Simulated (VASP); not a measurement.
# CdS (P3m1) in VASP: notebook, part 2 of 2

VASP 6.6.1.

### 4 Single point, B3LYP

Input file POSCAR:

```
CdS
1.0
    4.2611695877      0.0000000000      0.0000000000
   -2.1305847939      3.6902811128      0.0000000000
    0.0000000000      0.0000000000      5.8041729400
Cd S
1 1
Direct
    0.0000000000      0.0000000000      0.4426919200
    0.6666666667      0.3333333333      0.4343080800
```

Input file INCAR.step1:

```
SYSTEM = CdS
PREC = Accurate
ENCUT = 520
EDIFF = 1E-5
ISMEAR = -1
SIGMA = 0.05
LREAL = .False.
LASPH = .True.
NELM = 100
ALGO = Normal
ISIF = 2
LWAVE = .True.
LCHARG = .False.
GGA = PE
NBANDS = 16
```

Input file INCAR.step2:

```
SYSTEM = CdS
PREC = Accurate
ENCUT = 520
EDIFF = 1E-6
ISMEAR = -1
SIGMA = 0.05
LREAL = .False.
LASPH = .True.
NELM = 100
ALGO = Normal
ISIF = 2
LWAVE = .False.
LCHARG = .False.
GGA = B3
LHFCALC = .True.
AEXX = 0.2
AGGAX = 0.72
AGGAC = 0.81
ALDAC = 0.19
PRECFOCK = Normal
ISTART = 1
NBANDS = 16
```

Input file KPOINTS:

```
regular mesh
0
Gamma
  4 4 3
  0 0 0
```

Potentials or basis: VASP PAW PBE potentials, release 64 (Cd, S).

On the command line:

```
> cat potpaw_PBE.64/Cd/POTCAR potpaw_PBE.64/S/POTCAR > POTCAR
> cp INCAR.step1 INCAR
> mpirun -np 1 vasp_std > vasp.out
> cp INCAR.step2 INCAR
> mpirun -np 1 vasp_std > vasp.out
```

OUTCAR:

```text
SYSTEM = CdS
   PREC = Accurate
   ENCUT = 520
   EDIFF = 1E-6
   ISMEAR = -1
   LREAL = .False.
   LASPH = .True.
   NELM = 100
   ISIF = 2
   GGA = B3
   LHFCALC = .True.
   AEXX = 0.2
   PRECFOCK = Normal
   ISTART = 1

 ion  position               nearest neighbor table
   1  0.000  0.000  0.443-   2 2.46   2 2.46   2 2.46
   2  0.667  0.333  0.434-   1 2.46   1 2.46   1 2.46

  LATTYP: Found a hexagonal cell.
 ALAT       =     4.2611695877
 C/A-ratio  =     1.3621079426

  Lattice vectors:
[... 348 lines left out ...]

------------------------ aborting loop because EDIFF is reached ----------------------------------------

  FORCE on cell =-STRESS in cart. coord.  units (eV):
  Direction    XX          YY          ZZ          XY          YZ          ZX
  --------------------------------------------------------------------------------------
  -------------------------------------------------------------------------------------
  Total        0.4178201      0.4178201      0.0202009     -0.0000000      0.0000000      0.0000000
  in kB        7.3345128      7.3345128      0.3546111     -0.0000000      0.0000000      0.0000000
  external PRESSURE =       5.0078789 kB  Pullay stress =       0.0000000 kB

 VOLUME and BASIS-vectors are now :
 -----------------------------------------------------------------------------
  energy-cutoff  :      520.00
  volume of cell :       91.27
      direct lattice vectors                 reciprocal lattice vectors
     4.261169588  0.000000000  0.000000000     0.234677353  0.135491033  0.000000000
    -2.130584794  3.690281113  0.000000000     0.000000000  0.270982066  0.000000000
     0.000000000  0.000000000  5.804172940     0.000000000  0.000000000  0.172289835

 POSITION                                       TOTAL-FORCE (eV/Angst)
 -----------------------------------------------------------------------------------
      0.00000      0.00000      2.56946        -0.000000      0.000000     -0.002093
      2.13058      1.23009      2.52080         0.000000     -0.000000      0.002093
 -----------------------------------------------------------------------------------
    total drift:                                0.000018     -0.000013     -0.000213

  FREE ENERGIE OF THE ION-ELECTRON SYSTEM (eV)
  ---------------------------------------------------
  free  energy   TOTEN  =        -6.5222488678 eV

  energy  without entropy=       -6.5222488677  energy(sigma->0) =       -6.52224887
```

It took 5.9 min on 1 thread of Intel Xeon Platinum 8488C (Sapphire Rapids), shared host; peak memory 0.22 GiB.

Results:

| Quantity | Value |
| --- | --- |
| Free energy | -6.5222 eV |
| Pressure | 0.5 GPa |
| Band gap on the k mesh | 2.74 eV |

Forces on the atoms (eV/Å):
```
Cd   0.000  0.000 -0.002
S    0.000  0.000  0.002
```

Stress tensor (GPa, compression positive):
```
0.73 0.00 0.00
0.00 0.73 0.00
0.00 0.00 0.04
```

Levels at points of the mesh, in eV from the valence-band top:
```csv
k point,band 7,band 8,band 9,band 10,band 11,band 12
"(0.00, 0.00, 0.00)",-1.23,0.00,0.00,2.74,6.82,8.33
"(0.50, 0.00, 0.00)",-3.80,-1.35,-0.28,5.07,6.42,8.07
```

Caveat: the k points lie up to 0.43 Å⁻¹ apart; the PAW data sets were made with another functional, which shifts forces and pressure a little. A k mesh can miss the band edges.

### 5 Single point, PBEsol, non-collinear spin, zero start, spin-orbit coupling

Input file INCAR:

```
SYSTEM = CdS
ALGO = Normal
EDIFF = 1E-6
ENCUT = 630
GGA = PS
GGA_COMPAT = .False.
ISIF = 2
ISMEAR = -1
LASPH = .True.
LCHARG = .False.
LORBIT = 11
LORBMOM = .True.
LREAL = .False.
LSORBIT = .True.
LWAVE = .False.
MAGMOM = 0 0 0 0 0 0
NBANDS = 38
NELM = 200
PREC = Accurate
SIGMA = 0.05
```

Input file KPOINTS:

```
k-points
0
Gamma
  5 5 4
  0 0 0
```

POSCAR is that of step 4.

Potentials or basis: VASP PAW PBE potentials, release 64 (Cd_sv_GW, S).

On the command line:

```
> cat potpaw_PBE.64/Cd_sv_GW/POTCAR potpaw_PBE.64/S/POTCAR > POTCAR
> mpirun -np 1 vasp_ncl > vasp.out
```

It took 5.3 min on 1 thread of AMD EPYC 7R43 (Zen 3), shared host; peak memory 0.54 GiB.

Results (log left out):

| Item | Value |
| --- | --- |
| Free energy | -6.6434 eV |
| Pressure | -1.5 GPa |
| Largest force | 0.016 eV/Å |
| Net moment | 0.00 μB per cell |
| Valence electrons inside the program's atomic spheres | Cd 17.66; S 3.68 |

Forces in eV/Å, atoms in the order of the input:
```
Cd   0.000  0.000 -0.016
S    0.000  0.000  0.016
```

Stress tensor (GPa, compression positive):
```
-2.28  0.00  0.00
 0.00 -2.28  0.00
 0.00  0.00 -0.06
```

Moments on the atoms (μB; x, y, z):
```
Cd  0.00 0.00 0.00
S   0.00 0.00 0.00
```

Caveat: the PAW data sets were made with another functional, which shifts forces and pressure a little.

### 6 Relaxation of cell and atoms, HSE06

POSCAR is that of step 5.

Input file INCAR.step1:

```
SYSTEM = CdS
ALGO = Normal
EDIFF = 1E-5
ENCUT = 600
GGA = PE
ISMEAR = -1
LASPH = .TRUE.
LCHARG = .FALSE.
LREAL = .FALSE.
LWAVE = .TRUE.
NBANDS = 16
NELM = 60
PREC = Accurate
SIGMA = 0.05
```

Input file INCAR.step2:

```
SYSTEM = CdS
ALGO = Normal
EDIFF = 1E-7
EDIFFG = -0.01
ENCUT = 600
GGA = PE
HFSCREEN = 0.2079
IBRION = 2
ISIF = 3
ISMEAR = -1
ISTART = 1
LASPH = .TRUE.
LCHARG = .FALSE.
LHFCALC = .TRUE.
LREAL = .FALSE.
LWAVE = .FALSE.
NELM = 60
NSW = 60
PREC = Accurate
PRECFOCK = Normal
SIGMA = 0.05
```

Input file KPOINTS:

```
k-points
0
G
  4 4 3
  0 0 0
```

Potentials or basis: VASP PAW PBE potentials, release 64 (Cd, S).

On the command line:

```
> cat potpaw_PBE.64/Cd/POTCAR potpaw_PBE.64/S/POTCAR > POTCAR
> cp INCAR.step1 INCAR
> mpirun -np 1 vasp_std > vasp.out
> cp INCAR.step2 INCAR
> mpirun -np 1 vasp_std > vasp.out
```

OUTCAR:

```text
SYSTEM = CdS
   EDIFF = 1E-7
   EDIFFG = -0.01
   ENCUT = 600
   GGA = PE
   HFSCREEN = 0.2079
   IBRION = 2
   ISIF = 3
   ISMEAR = -1
   ISTART = 1
   LASPH = .TRUE.
   LHFCALC = .TRUE.
   LREAL = .FALSE.
   NELM = 60
   NSW = 60
   PREC = Accurate
   PRECFOCK = Normal

 ion  position               nearest neighbor table
   1  0.000  0.000  0.443-   2 2.46   2 2.46   2 2.46
   2  0.667  0.333  0.434-   1 2.46   1 2.46   1 2.46

  LATTYP: Found a hexagonal cell.
 ALAT       =     4.2611695877
 C/A-ratio  =     1.3621079426

  Lattice vectors:

 A1 = (   4.2611695877,   0.0000000000,   0.0000000000)
 A2 = (  -2.1305847939,   3.6902811128,   0.0000000000)
 A3 = (   0.0000000000,   0.0000000000,   5.8041729400)
[... 175 lines left out ...]
  -------------------------------------------------------------------------------------
  Total       -0.4927856     -0.4927856     -0.0013584      0.0000000      0.0000000      0.0000000
  in kB       -8.6504762     -8.6504762     -0.0238452      0.0000000      0.0000000      0.0000000
  external PRESSURE =      -5.7749325 kB  Pullay stress =       0.0000000 kB
[... 59 lines left out ...]
--------------------------------------- Ionic step        3  -------------------------------------------

 number of electron      18.0000003 magnetization

 Free energy of the ion-electron system (eV)
  ---------------------------------------------------
  ext. energy  EPLUGINS =         0.00000000
  ---------------------------------------------------
  free energy    TOTEN  =        -7.06884737 eV

  energy without entropy =       -7.06884737  energy(sigma->0) =       -7.06884737

 E-fermi :  -1.5049     XC(G=0):  -5.1994

 val. band max:       -2.6188282610   @ k =   0.0000   0.0000   0.3333
 cond. band min:      -0.0829332591   @ k =   0.0000   0.0000   0.0000
 fundamental gap:      2.5358950019
 Fermi energy:        -1.5049410005

 k-point     1 :       0.0000    0.0000    0.0000
  band No.  band energies     occupation
      1     -15.4898      2.00000
      2     -11.4532      2.00000
      3     -11.4532      2.00000
      4     -10.9616      2.00000
      5     -10.9616      2.00000
      6     -10.7002      2.00000
      7      -3.9249      2.00000
      8      -2.6223      2.00000
      9      -2.6223      2.00000
     10      -0.0829      0.00000
     11       3.7669      0.00000
     12       5.4755      0.00000
     13       5.4755      0.00000
[... 155 lines left out ...]
  FREE ENERGIE OF THE ION-ELECTRON SYSTEM (eV)
  ---------------------------------------------------
  free  energy   TOTEN  =        -7.0688473703 eV

  energy  without entropy=       -7.0688473703  energy(sigma->0) =       -7.06884737

 reached required accuracy - stopping structural energy minimisation
```

OUTCAR.step1:

```text
SYSTEM = CdS
   EDIFF = 1E-5
   ENCUT = 600
   GGA = PE
   ISMEAR = -1
   LASPH = .TRUE.
   LREAL = .FALSE.
[... 374 lines left out ...]
      0.00000      0.00000      2.56946         0.000000     -0.000000      0.000334
      2.13058      1.23009      2.52080        -0.000000      0.000000     -0.000334
 -----------------------------------------------------------------------------------
    total drift:                                0.000000     -0.000000     -0.000011

  FREE ENERGIE OF THE ION-ELECTRON SYSTEM (eV)
  ---------------------------------------------------
  free  energy   TOTEN  =        -5.6182776588 eV

  energy  without entropy=       -5.6182775810  energy(sigma->0) =       -5.61827762
```

It took 77 min on 1 thread of Intel Xeon 8259CL, shared host; peak memory 0.37 GiB.

Results:

| Property | Result |
| --- | --- |
| Free energy | -7.0688 eV |
| Relaxed cell | a = 4.234 Å, b = 4.234 Å, c = 5.804 Å, α = 90.00°, β = 90.00°, γ = 120.00° |
| Space group after relaxing (to 0.1 Å) | P-6m2 (No. 187) |
| Energy gained by relaxing | 1.6 meV/atom |
| Ionic steps | 3 |
| Pressure after relaxing | 0.0 GPa |
| Largest force after relaxing | 0.010 eV/Å |
| Band gap on the k mesh | 2.54 eV |

Forces in eV/Å, atoms in the order of the input:
```
Cd   0.000  0.000 -0.010
S    0.000  0.000  0.010
```

The path:
```csv
step,energy change (eV),largest force (eV/Å),pressure (GPa),volume (Å³)
1,0.0000,0.0150,-0.58,91.27
2,-0.0008,0.0048,0.53,89.11
3,-0.0032,0.0095,0.00,90.09
```

Final structure:
```
Cd S
1.0
     4.23368    0.00000    0.00000
    -2.11684    3.66648    0.00000
     0.00000    0.00000    5.80407
Cd S
1 1
Cartesian
  0.0000 0.0000 2.5690
  2.1168 1.2222 2.5211
```

Levels at points of the mesh, in eV from the valence-band top:
| k point | band 6 | band 7 | band 8 | band 9 | band 10 | band 11 | band 12 | band 13 |
| --- | --- | --- | --- | --- | --- | --- | --- | --- |
| (0.00, 0.00, 0.00) | -8.08 | -1.31 | 0.00 | 0.00 | 2.54 | 6.39 | 8.09 | 8.09 |
| (0.50, 0.00, 0.00) | -7.84 | -3.88 | -1.42 | -0.33 | 4.80 | 6.12 | 7.70 | 8.25 |

Caveat: the k points lie up to 0.43 Å⁻¹ apart in the final cell; the relaxation moved the vacuum too, so the length across it says nothing of the material; the PAW data sets were made with another functional, which shifts forces and pressure a little. A k mesh can miss the band edges.

### 7 Summary

| task | level | potentials or basis | spin | cell | k mesh | cutoff (eV) | grid for exact exchange (PRECFOCK) | share of exact exchange | screening parameter | gap on the mesh (eV) | pressure (GPa) | largest force (eV/Å) |
| --- | --- | --- | --- | --- | --- | --- | --- | --- | --- | --- | --- | --- |
| single point | PBE0 | VASP PAW PBE potentials, release 64 (Cd, S) | off | as given | 4 × 4 × 3 | 520 | Normal | 0.25 | - | 3.22 | -0.7 | 0.02 |
| single point | PBEsol-based global hybrid with 25 % exact exchange | VASP PAW PBE potentials, release 64 (Cd, S) | off | as given | 4 × 4 × 3 | 520 | Normal | 0.25 | - | 3.16 | -1.6 | 0.02 |
| single point | B3LYP | VASP PAW PBE potentials, release 64 (Cd, S) | off | as given | 4 × 4 × 3 | 520 | Normal | 0.2 | - | 2.74 | 0.5 | - |
| single point | PBEsol | VASP PAW PBE potentials, release 64 (Cd_sv_GW, S) | non-collinear, zero start, SOC | as given | 5 × 5 × 4 | 630 | - | - | - | - | -1.5 | 0.02 |
| relaxation of cell and atoms | HSE06 | VASP PAW PBE potentials, release 64 (Cd, S) | off | relaxed | 4 × 4 × 3 | 600 | Normal | 0.25 | 0.2079 1/Å | 2.54 | 0.0 | 0.01 |

Alike in all rows: smearing fermi-dirac 0.05 eV.

Caveats: some runs use coarse meshes; the PAW data sets were made with another functional, which shifts forces and pressure a little; the relaxation moved the vacuum too, so the length across it says nothing of the material (at least some runs).

Absolute energies hang on the potentials; compare differences alone.
